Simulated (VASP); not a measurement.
The system is TiCo3.

```
CELL_PARAMETERS angstrom
3.20546 0.00000 0.00000
0.00000 3.20546 0.00000
0.00000 0.00000 3.20546
ATOMIC_POSITIONS crystal
Ti 0.00000 0.00000 0.00000
Co 0.00000 0.50000 0.50000
Co 0.50000 0.00000 0.50000
Co 0.50000 0.50000 0.00000
```

Base run:

```yaml
Program: VASP 6.6.1
Functional: PBEsol
Potentials_or_basis: VASP PAW PBE potentials, release 64 (Ti_sv, Co)
Cutoff: 520 eV
k_mesh: 12 × 12 × 12
Occupations: gaussian, width 0.15 eV
Spin: collinear spin, ferromagnetic start
Starting_moments: "[0.3, 0.66, 0.66, 0.66] μB"
Fixed_moment: 2.28 μB
```

Its results: pressure 133.7 GPa; site moments Ti -0.10; Co +0.78 μB.

Task: The run is repeated on the same cell with these changes: fixed moment from 2.28 μB to 4.56 μB; moments at the start from [0.3, 0.66, 0.66, 0.66] to [0.6, 1.32, 1.32, 1.32]. What comes out?

Result: Pressure 151.1 GPa; site moments Ti +0.42; Co +1.35 μB.

Caveats: the cell stands under pressure; the PAW data sets were made with another functional, which shifts forces and pressure a little; the total moment is fixed, so each spin has its own Fermi level and the state may be an excited one.

Timing: of two timed runs behind this (PBEsol single point; inputs of 4 atoms), the shorter needed 3.5 min of wall time and the longer 4 min, on one MPI rank of virtual AMD Turin. Launch command: `mpirun -np 1 vasp_std > vasp.out`. The hosts were shared with other jobs, which can slow a run.
